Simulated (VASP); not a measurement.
# LiZn12 (a cell with a defect) in VASP: further runs, part 2 of 2

VASP 6.6.1. Earlier steps stand in the parts before.

### 4 Single point, PBE

INCAR reads:

```
SYSTEM = LiZn12
  PREC = Accurate
  ENCUT = 520
  EDIFF = 1E-7
  ISMEAR = -1
  SIGMA = 0.05
  LREAL = .FALSE.
  LASPH = .TRUE.
  NELM = 100
  ALGO = Normal
  ISIF = 2
  LWAVE = .FALSE.
  LCHARG = .FALSE.
  GGA = PE
  NBANDS = 86
  LUSENCCL = .FALSE.
```

KPOINTS reads:

```
Automatic mesh
0
G
  2 2 2
  0 0 0
```

POSCAR reads:

```
LiZn12
1.0
    5.3200000000      0.0000000000      0.0000000000
   -3.9900000000      6.9108830000      0.0000000000
    0.0000000000      0.0000000000      4.9369600000
Zn Li
12 1
Direct
   -0.0677867531      0.0108958580      0.0055094633
    0.1084302624      0.1533957383      0.5581977573
   -0.0201704688      0.3859130592      0.0625891237
    0.2194729303      0.5406255612      0.5674747213
   -0.1332856735      0.6452431621     -0.2760403163
    0.3431109589      0.9186090981      0.7305507843
    0.4569904255      0.0992203167      0.1731834975
    0.7425740621      0.2442090251      0.5857855847
    0.4176327290      0.3694752176     -0.1409571882
    0.5223122994      0.4252133917      0.3017646487
    0.4597888754      0.6982899291      0.0070083614
    0.7135569246      0.8376498343      0.4318852087
    1.0981747001      0.7820274197      0.2370892209
```

Potentials or basis: VASP PAW PBE potentials, release 64 (Zn, Li_sv).

Command:

```sh
$ cat potpaw_PBE.64/Zn/POTCAR potpaw_PBE.64/Li_sv/POTCAR > POTCAR
$ mpirun -np 1 vasp_std > vasp.out
```

OUTCAR:

```text
SYSTEM = LiZn12
   PREC = Accurate
   ENCUT = 520
   EDIFF = 1E-7
   ISMEAR = -1
   LREAL = .FALSE.
   LASPH = .TRUE.
   NELM = 100
   ISIF = 2
   GGA = PE

 ion  position               nearest neighbor table
   1  0.932  0.011  0.006-   2 2.45  12 2.47  11 2.50   7 2.65  13 2.65   9 2.83   3 2.89   2 2.92
                             6 2.96
   2  0.108  0.153  0.558-   9 2.25   8 2.40  12 2.42   1 2.45  10 2.53   7 2.84   4 2.84   6 2.85
                             1 2.92
   3  0.980  0.386  0.063-  11 2.54   9 2.60   7 2.63   8 2.64   4 2.75   4 2.79   8 2.85  10 2.86
                             1 2.89   5 2.95  10 2.99
   4  0.219  0.541  0.567-   8 2.46  11 2.51   5 2.53   9 2.55  10 2.58  12 2.60   3 2.75   3 2.79
                             2 2.84   6 2.86  11 3.04
   5  0.867  0.645  0.724-   6 2.38   9 2.40  12 2.52   4 2.53  13 2.67  10 2.75  11 2.78  13 2.79
                             3 2.95   8 3.00
   6  0.343  0.919  0.731-   5 2.38   8 2.50   7 2.52  11 2.54  13 2.72  13 2.78  12 2.78   2 2.85
                             4 2.86   1 2.96   7 3.02
   7  0.457  0.099  0.173-  13 2.31   8 2.46   6 2.52  10 2.53   3 2.63   1 2.65   9 2.75   2 2.84
                             6 3.02
   8  0.743  0.244  0.586-   2 2.40   7 2.46   4 2.46   6 2.50   3 2.64  10 2.67   9 2.75   3 2.85
                             5 3.00
   9  0.418  0.369  0.859-  10 2.24   2 2.25   5 2.40   4 2.55   3 2.60  11 2.62   8 2.75   7 2.75
                            10 2.80   1 2.83
  10  0.522  0.425  0.302-   9 2.24   2 2.53   7 2.53   4 2.58   8 2.67   5 2.75  11 2.78   9 2.80
                             3 2.86   3 2.99  12 2.99
  11  0.460  0.698  0.007-  12 2.44   1 2.50   4 2.51   6 2.54   3 2.54  13 2.59   9 2.62  10 2.78
                             5 2.78   4 3.04
  12  0.714  0.838  0.432-   2 2.42  11 2.44   1 2.47  13 2.49   5 2.52   4 2.60   6 2.78  10 2.99

  13  0.098  0.782  0.237-   7 2.31  12 2.49  11 2.59   1 2.65   5 2.67   6 2.72   6 2.78   5 2.79

  LATTYP: Found a simple monoclinic cell.
 ALAT       =     5.3200000000
 B/A-ratio  =     0.9280000000
 C/A-ratio  =     1.3228757068
 COS(beta)  =    -0.1889822292

  Lattice vectors:

 A1 = (   5.3200000000,   0.0000000000,   0.0000000000)
[... 169 lines left out ...]
 NGX is ok and might be reduce to    40
   NGX = 19   NGY = 29   NGZ = 19

 number of electron     147.0000006 magnetization

 Free energy of the ion-electron system (eV)
  ---------------------------------------------------
  ext. energy  EPLUGINS =         0.00000000
  ---------------------------------------------------
  free energy    TOTEN  =       -14.05004752 eV

  energy without entropy =      -14.02292295  energy(sigma->0) =      -14.03648523

 E-fermi :   3.4860     XC(G=0): -11.6832

 val. band max:        3.4654745815   @ k =   0.0000   0.0000   0.0000
 cond. band min:       3.5548457727   @ k =   0.5000   0.5000   0.0000
 fundamental gap:      0.0893711912
 Fermi energy:         3.4860100261

 k-point     1 :       0.0000    0.0000    0.0000
  band No.  band energies     occupation
      1     -42.6865      2.00000
      2      -7.3368      2.00000
      3      -5.5515      2.00000
      4      -5.2998      2.00000
      5      -5.2703      2.00000
      6      -5.2197      2.00000
[... 693 lines left out ...]
     84       8.8936      0.00000
     85       9.0416      0.00000
 [bands above 85 left out]

------------------------ aborting loop because EDIFF is reached ----------------------------------------

  FORCE on cell =-STRESS in cart. coord.  units (eV):
  Direction    XX          YY          ZZ          XY          YZ          ZX
  --------------------------------------------------------------------------------------
  -------------------------------------------------------------------------------------
  Total        8.1368271     13.1748676     20.5078249      3.4546059     -0.9689544      1.8043467
  in kB       71.8225616    116.2925950    181.0195173     30.4932916     -8.5528164     15.9267000
  external PRESSURE =     123.0448913 kB  Pullay stress =       0.0000000 kB

 VOLUME and BASIS-vectors are now :
 -----------------------------------------------------------------------------
  energy-cutoff  :      520.00
  volume of cell :      181.51
      direct lattice vectors                 reciprocal lattice vectors
     5.320000000  0.000000000  0.000000000     0.187969925  0.108524482 -0.000000000
    -3.990000000  6.910883000  0.000000000     0.000000000  0.144699310  0.000000000
     0.000000000  0.000000000  4.936960000     0.000000000 -0.000000000  0.202553798

 POSITION                                       TOTAL-FORCE (eV/Angst)
 -----------------------------------------------------------------------------------
      4.91590      0.07530      0.02720        -0.115589      0.368772     -0.100165
     -0.03520      1.06010      2.75580         0.434217     -1.150232     -1.607548
      3.67290      2.66700      0.30900        -0.392916     -0.202596      0.447230
     -0.98950      3.73620      2.80160        -0.056843      0.574415     -0.731372
      2.03640      4.45920      3.57416        -0.294139     -0.198459      0.110383
     -1.83990      6.34840      3.60670         0.259360      0.457007     -0.262165
      2.03530      0.68570      0.85500         0.479179      0.250493     -0.330936
      2.97610      1.68770      2.89200        -0.766257      0.061335      0.201341
      0.74760      2.55340      4.24106         0.400535     -0.165489     -0.191921
      1.08210      2.93860      1.48980         0.554963      1.078666      1.491218
     -0.34010      4.82580      0.03460         0.353878     -0.119410      0.242298
      0.45390      5.78890      2.13220        -0.682853     -0.031624      0.598273
     -2.59800      5.40450      1.17050        -0.173534     -0.922878      0.133363
 -----------------------------------------------------------------------------------
    total drift:                               -0.000217      0.001734      0.001960

  FREE ENERGIE OF THE ION-ELECTRON SYSTEM (eV)
  ---------------------------------------------------
  free  energy   TOTEN  =       -14.0500475214 eV

  energy  without entropy=      -14.0229229484  energy(sigma->0) =      -14.03648523
```

stdout:

```text
Offloading initialized ...    1 GPUs detected
 POSCAR found type information on POSCAR ZnLi
 POSCAR found :  2 types and      13 ions
 scaLAPACK will be used selectively (only on CPU)
 LDA part: xc-table for (Slater+PW92), standard interpolation
 POSCAR, INCAR and KPOINTS ok, starting setup
 FFT: planning ... GRIDC
 FFT: planning ... GRID_SOFT
 FFT: planning ... GRID
 WAVECAR not read
 entering main loop
```

It took 35 s on 1 × NVIDIA H100 80GB with 1 thread of AMD EPYC 7R13 (Zen 3), shared host; peak memory 1.3 GiB.

What came out:

- Free energy: -14.0500 eV
- Largest force: 2.024 eV/Å
- Band gap on the k mesh: zero (an odd number of electrons rules out a gap without spin polarisation)

Forces in eV/Å, atoms in the order of the input:
```
Zn  -0.116  0.369 -0.100
Zn   0.434 -1.150 -1.608
Zn  -0.393 -0.203  0.447
Zn  -0.057  0.574 -0.731
Zn  -0.294 -0.198  0.110
Zn   0.259  0.457 -0.262
Zn   0.479  0.250 -0.331
Zn  -0.766  0.061  0.201
Zn   0.401 -0.165 -0.192
Zn   0.555  1.079  1.491
Zn   0.354 -0.119  0.242
Zn  -0.683 -0.032  0.598
Li  -0.174 -0.923  0.133
```

Levels at points of the mesh, in eV from the Fermi level:
```
           k point  band 69  band 70  band 71  band 72  band 73  band 74  band 75  band 76  band 77  band 78
(0.00, 0.00, 0.00)    -2.68    -2.48    -1.10    -0.66    -0.02     0.11     0.20     1.17     1.61     1.90
(0.50, 0.00, 0.00)    -2.01    -1.91    -1.54    -1.44    -1.12    -0.59    -0.32     0.11     1.12     2.12
(0.00, 0.50, 0.00)    -2.96    -2.67    -2.56    -2.46    -1.48     0.33     0.69     1.43     1.77     2.35
(0.50, 0.50, 0.00)    -2.52    -2.16    -1.37    -0.17     0.07     0.23     0.66     1.36     1.75     2.05
(0.00, 0.00, 0.50)    -2.97    -2.58    -2.10    -1.94    -1.27    -0.88     0.29     1.58     1.96     2.34
(0.50, 0.00, 0.50)    -4.50    -2.07    -1.15    -0.75     0.29     0.96     1.44     1.64     2.39     2.97
(0.00, 0.50, 0.50)    -2.36    -2.22    -1.58    -1.47    -1.08    -0.93    -0.76    -0.63     0.72     1.75
(0.50, 0.50, 0.50)    -4.23    -3.34    -3.01    -2.59    -1.97     3.02     3.76     3.83     4.03     4.26
```

Caveat: the k points lie up to 0.64 Å⁻¹ apart, too coarse for converged energies and pressures of a metal; the cutoff is under 1.25 times the usual one of these potentials, so pressure, stress and relaxed cells hold a basis-set (Pulay) error.

### 5 Overview

```csv
cell,gap on the mesh (eV),largest force (eV/Å)
"as given, atomic positions A",none,2.28
"as given, atomic positions B",none,1.76
"as given, atomic positions C",none,2.02
```

Alike in all rows: task single point; level PBE; potentials or basis VASP PAW PBE potentials, release 64 (Zn, Li_sv); no spin polarisation; k mesh 2 × 2 × 2; cutoff (eV) 520; smearing fermi-dirac 0.05 eV.

Caveats: all runs use coarse meshes; the cutoff is under 1.25 times the usual one of these potentials, so pressure, stress and relaxed cells hold a basis-set (Pulay) error.

Absolute energies hang on the potentials; compare differences alone.

The gap in the log of VASP goes by the Fermi energy; the results here count the filled bands.